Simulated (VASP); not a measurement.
# TaN (P-6m2) in VASP: settings compared, part 2 of 2

VASP 6.6.1. Earlier steps stand in the parts before.

## Step 5: Single point, revPBE, non-collinear spin, zero start, spin-orbit coupling

This run uses another cell than the first one, of 10.78 Å³/atom.

File INCAR:

```
PREC = Accurate
ENCUT = 520
EDIFF = 1E-6
ISMEAR = 1
SIGMA = 0.1
LREAL = False
LASPH = True
NELM = 150
ALGO = Normal
ISIF = 2
LWAVE = False
LCHARG = False
MAGMOM = 0 0 0 0 0 0
LORBIT = 11
LSORBIT = True
GGA_COMPAT = False
LORBMOM = True
LMAXMIX = 4
GGA = RE
NBANDS = 28
```

File KPOINTS:

```
regular mesh
0
Gamma
  10 10 9
```

File POSCAR:

```
TaN
1.0
    2.9380000000      0.0000000000      0.0000000000
   -1.4690000000      2.5443826363      0.0000000000
    0.0000000000      0.0000000000      2.8830000000
Ta N
1 1
Direct
    0.0000000000      0.0000000000      0.5000000000
    0.6666666667      0.3333333333      0.0000000000
```

Potentials or basis: VASP PAW PBE potentials, release 64 (Ta_pv, N).

Launch:

```sh
$ cat potpaw_PBE.64/Ta_pv/POTCAR potpaw_PBE.64/N/POTCAR > POTCAR
$ mpirun -np 1 vasp_ncl > vasp.out
```

OUTCAR:

```text
PREC = Accurate
   ENCUT = 520
   EDIFF = 1E-6
   ISMEAR = 1
   LREAL = False
   LASPH = True
   NELM = 150
   ISIF = 2
   LORBIT = 11
   LSORBIT = True
   GGA = RE

 ion  position               nearest neighbor table
   1  0.000  0.000  0.500-   2 2.23   2 2.23   2 2.23   2 2.23   2 2.23   2 2.23
   2  0.667  0.333  0.000-   1 2.23   1 2.23   1 2.23   1 2.23   1 2.23   1 2.23

  LATTYP: Found a hexagonal cell.
 ALAT       =     2.9380000000
 C/A-ratio  =     0.9812797822

  Lattice vectors:

 A1 = (   2.9380000000,   0.0000000000,   0.0000000000)
 A2 = (  -1.4690000000,   2.5443826363,   0.0000000000)
 A3 = (   0.0000000000,   0.0000000000,   2.8830000000)

Analysis of symmetry for initial positions (statically):
=====================================================================
 Subroutine PRICEL returns:
 Original cell was already a primitive cell.

 Routine SETGRP: Setting up the symmetry group for a
 hexagonal supercell.

 Subroutine GETGRP returns: Found 12 space group operations
 (whereof 12 operations were pure point group operations)
 out of a pool of 24 trial point group operations.

The static configuration has the point symmetry D_3h.

Analysis of symmetry for dynamics (positions and initial velocities):
=====================================================================
 Subroutine PRICEL returns:
 Original cell was already a primitive cell.

 Routine SETGRP: Setting up the symmetry group for a
 hexagonal supercell.

 Subroutine GETGRP returns: Found 12 space group operations
 (whereof 12 operations were pure point group operations)
 out of a pool of 24 trial point group operations.

The dynamic configuration has the point symmetry D_3h.

Analysis of structural, dynamic, and magnetic symmetry:
=====================================================================
 Subroutine PRICEL returns:
 Original cell was already a primitive cell.

 Routine SETGRP: Setting up the symmetry group for a
 hexagonal supercell.
[... 952 lines left out ...]

 # of ion     p       d       tot
 ----------------------------------------
  1         0.000  -0.000  -0.000
  2        -0.000   0.000  -0.000
 ----------------------------------------
            0.000  -0.000  -0.000

 orbital moment (z)

 # of ion     p       d       tot
 ----------------------------------------
  1         0.000   0.000   0.000
  2         0.000   0.000   0.000
 ----------------------------------------
            0.000   0.000   0.000

 Spin-Orbit-Coupling matrix elements

 Ion:    1  E_soc:     -1.3161414
 l=   1
     0.0000000    -0.2019451    -0.2049532
    -0.2019451     0.0000000    -0.2019451
    -0.2049532    -0.2019451     0.0000000
 l=   2
     0.0000000    -0.0029690     0.0000000    -0.0029690    -0.0178169
    -0.0029690     0.0000000    -0.0088846    -0.0017654    -0.0029690
     0.0000000    -0.0088846     0.0000000    -0.0088846     0.0000000
    -0.0029690    -0.0017654    -0.0088846     0.0000000    -0.0029690
    -0.0178169    -0.0029690     0.0000000    -0.0029690     0.0000000
 l=   3
     0.0000000     0.0000000     0.0000000     0.0000000     0.0000000     0.0000000     0.0000000
     0.0000000     0.0000000     0.0000000     0.0000000     0.0000000     0.0000000     0.0000000
     0.0000000     0.0000000     0.0000000     0.0000000     0.0000000     0.0000000     0.0000000
     0.0000000     0.0000000     0.0000000     0.0000000     0.0000000     0.0000000     0.0000000
     0.0000000     0.0000000     0.0000000     0.0000000     0.0000000     0.0000000     0.0000000
     0.0000000     0.0000000     0.0000000     0.0000000     0.0000000     0.0000000     0.0000000
     0.0000000     0.0000000     0.0000000     0.0000000     0.0000000     0.0000000     0.0000000

 Ion:    2  E_soc:     -0.0004733
 l=   1
     0.0000000    -0.0000800    -0.0000767
    -0.0000800     0.0000000    -0.0000800
    -0.0000767    -0.0000800     0.0000000
 l=   2
     0.0000000     0.0000000     0.0000000     0.0000000     0.0000000
     0.0000000     0.0000000     0.0000000     0.0000000     0.0000000
     0.0000000     0.0000000     0.0000000     0.0000000     0.0000000
     0.0000000     0.0000000     0.0000000     0.0000000     0.0000000
     0.0000000     0.0000000     0.0000000     0.0000000     0.0000000
 l=   3
     0.0000000     0.0000000     0.0000000     0.0000000     0.0000000     0.0000000     0.0000000
     0.0000000     0.0000000     0.0000000     0.0000000     0.0000000     0.0000000     0.0000000
     0.0000000     0.0000000     0.0000000     0.0000000     0.0000000     0.0000000     0.0000000
     0.0000000     0.0000000     0.0000000     0.0000000     0.0000000     0.0000000     0.0000000
     0.0000000     0.0000000     0.0000000     0.0000000     0.0000000     0.0000000     0.0000000
     0.0000000     0.0000000     0.0000000     0.0000000     0.0000000     0.0000000     0.0000000
     0.0000000     0.0000000     0.0000000     0.0000000     0.0000000     0.0000000     0.0000000

 total charge

# of ion       s       p       d       tot
------------------------------------------
    1        0.306   6.266   2.433   9.005
    2        1.235   2.505   0.000   3.739
--------------------------------------------------
tot          1.540   8.771   2.433  12.744

 magnetization (x)

# of ion       s       p       d       tot
------------------------------------------
    1       -0.000   0.000   0.000  -0.000
    2       -0.000  -0.000   0.000  -0.000
--------------------------------------------------
tot         -0.000  -0.000   0.000  -0.000

 magnetization (y)

# of ion       s       p       d       tot
------------------------------------------
    1       -0.000   0.000   0.000  -0.000
    2        0.000   0.000   0.000   0.000
--------------------------------------------------
tot         -0.000   0.000   0.000   0.000

 magnetization (z)

# of ion       s       p       d       tot
------------------------------------------
    1       -0.000   0.000   0.000   0.000
    2        0.000   0.000   0.000   0.000
--------------------------------------------------
tot          0.000   0.000   0.000   0.000
```

stdout:

```text
POSCAR found type information on POSCAR TaN
 POSCAR found :  2 types and       2 ions
 scaLAPACK will be used
 -----------------------------------------------------------------------------
|                                                                             |
|                                                                             |
|     You enforced a specific xc type in the INCAR file but a different       |
|     I HOPE YOU KNOW WHAT YOU ARE DOING!                                     |
|                                                                             |
 -----------------------------------------------------------------------------

 LDA part: xc-table for (Slater+PW92), standard interpolation
 POSCAR, INCAR and KPOINTS ok, starting setup
 FFT: planning ... GRIDC
 FFT: planning ... GRID_SOFT
 FFT: planning ... GRID
 WAVECAR not read
 entering main loop
```

Run time: 79 s. Hardware: 1 thread of Intel Xeon Platinum 8559C (Emerald Rapids), shared host; peak memory 0.26 GiB.

What came out:

```
Free energy                                           : -22.2489 eV
Pressure                                              : 9.2 GPa
Net moment                                            : 0.00 μB per cell
Valence electrons inside the program's atomic spheres : Ta 9.01; N 3.74
```

Moments on the atoms (μB; x, y, z):
```
Ta  0.00 0.00 0.00
N   0.00 0.00 0.00
```

Caveat: the cell stands under pressure; the PAW data sets were made with another functional, which shifts forces and pressure a little.

## Step 6: The runs side by side

| level | spin | cell | k mesh | smearing | grid for exact exchange (PRECFOCK) | share of exact exchange | gap on the mesh (eV) | pressure (GPa) |
| --- | --- | --- | --- | --- | --- | --- | --- | --- |
| PBE0 | off | a = 2.878, b = 2.878, c = 2.824 Å, angles 90.0, 90.0, 120.0°, 2 atoms | 6 × 6 × 4 | fermi-dirac 0.05 eV | Normal | 0.25 | none | 21.7 |
| PBE0 | off | a = 2.898, b = 2.898, c = 2.844 Å, angles 90.0, 90.0, 120.0°, 2 atoms | 6 × 6 × 4 | fermi-dirac 0.05 eV | Normal | 0.25 | none | 12.3 |
| PBE0 | off | a = 2.918, b = 2.918, c = 2.864 Å, angles 90.0, 90.0, 120.0°, 2 atoms | 6 × 6 × 4 | fermi-dirac 0.05 eV | Normal | 0.25 | none | 3.8 |
| revPBE | non-collinear, zero start, SOC | a = 2.938, b = 2.938, c = 2.883 Å, angles 90.0, 90.0, 120.0°, 2 atoms | 10 × 10 × 9 | methfessel-paxton 0.1 eV | - | - | - | 9.2 |

Alike in all rows: task single point; potentials or basis VASP PAW PBE potentials, release 64 (Ta_pv, N); cutoff (eV) 520.

Caveats: some runs use coarse meshes; the PAW data sets were made with another functional, which shifts forces and pressure a little; spin-orbit coupling is left out, which moves the levels of the heavy elements (at least some runs); the cell stands under pressure (at least some runs).

Absolute energies hang on the potentials; compare differences alone.
